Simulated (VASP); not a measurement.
**KBr: single point with LDA**

The system is KBr.

```
CELL_PARAMETERS angstrom
3.79822 0.00000 0.00000
0.00000 3.79822 0.00000
0.00000 0.00000 7.59645
ATOMIC_POSITIONS crystal
K 0.00000 0.00000 0.00000
K 0.00000 0.00000 0.50000
Br 0.41274 0.50000 0.25000
Br 0.58726 0.50000 0.75000
```

This cell differs from its parent crystal: atoms displaced along a vibrational mode, the cell strained.

```
Program             : VASP 6.6.1
Task                : single point
Functional          : LDA
Potentials or basis : VASP PAW LDA potentials, release 64 (K_sv, Br)
Cutoff              : 520 eV
k mesh              : 6 × 6 × 4
Occupations         : gaussian, width 0.05 eV
Spin                : no spin polarisation
```

```
Pressure               : 1.7 GPa
Largest force          : 0.411 eV/Å
Band gap on the k mesh : 4.14 eV (least direct gap 4.39 eV)
```

Forces on the atoms (eV/Å):
```
K    0.000  0.000  0.000
K    0.000  0.000  0.000
Br   0.411  0.000  0.000
Br  -0.411  0.000  0.000
```

Stress tensor (GPa, compression positive):
```
1.42 0.00 0.00
0.00 2.09 0.00
0.00 0.00 1.73
```

Levels at points of the mesh, in eV from the valence-band top:
| k point | band 13 | band 14 | band 15 | band 16 | band 17 | band 18 | band 19 | band 20 |
| --- | --- | --- | --- | --- | --- | --- | --- | --- |
| (0.00, 0.00, 0.00) | -0.41 | -0.37 | -0.31 | -0.24 | 4.14 | 5.24 | 5.57 | 6.73 |
| (0.50, 0.00, 0.00) | -1.67 | -0.57 | -0.39 | 0.00 | 5.18 | 6.29 | 6.88 | 7.06 |
| (0.00, 0.50, 0.00) | -1.71 | -0.51 | -0.26 | -0.01 | 4.98 | 6.31 | 6.65 | 6.93 |
| (0.50, 0.50, 0.00) | -1.95 | -1.74 | -1.72 | -0.10 | 4.91 | 6.43 | 7.32 | 7.59 |
| (0.00, 0.00, 0.50) | -0.36 | -0.36 | -0.32 | -0.32 | 5.46 | 5.46 | 5.93 | 5.93 |
| (0.50, 0.00, 0.50) | -1.09 | -1.09 | -0.21 | -0.21 | 5.92 | 5.92 | 6.82 | 6.82 |
| (0.00, 0.50, 0.50) | -1.22 | -1.22 | -0.09 | -0.09 | 5.99 | 5.99 | 6.76 | 6.76 |
| (0.50, 0.50, 0.50) | -1.88 | -1.88 | -1.12 | -1.12 | 5.90 | 5.90 | 7.19 | 7.19 |

It took 3.1 min on 1 thread of Intel Xeon 8259CL, on a shared host, peak memory 0.21 GiB.

Caveat: the cell differs from its parent crystal (atoms displaced along a vibrational mode, the cell strained). A k mesh can miss the band edges.
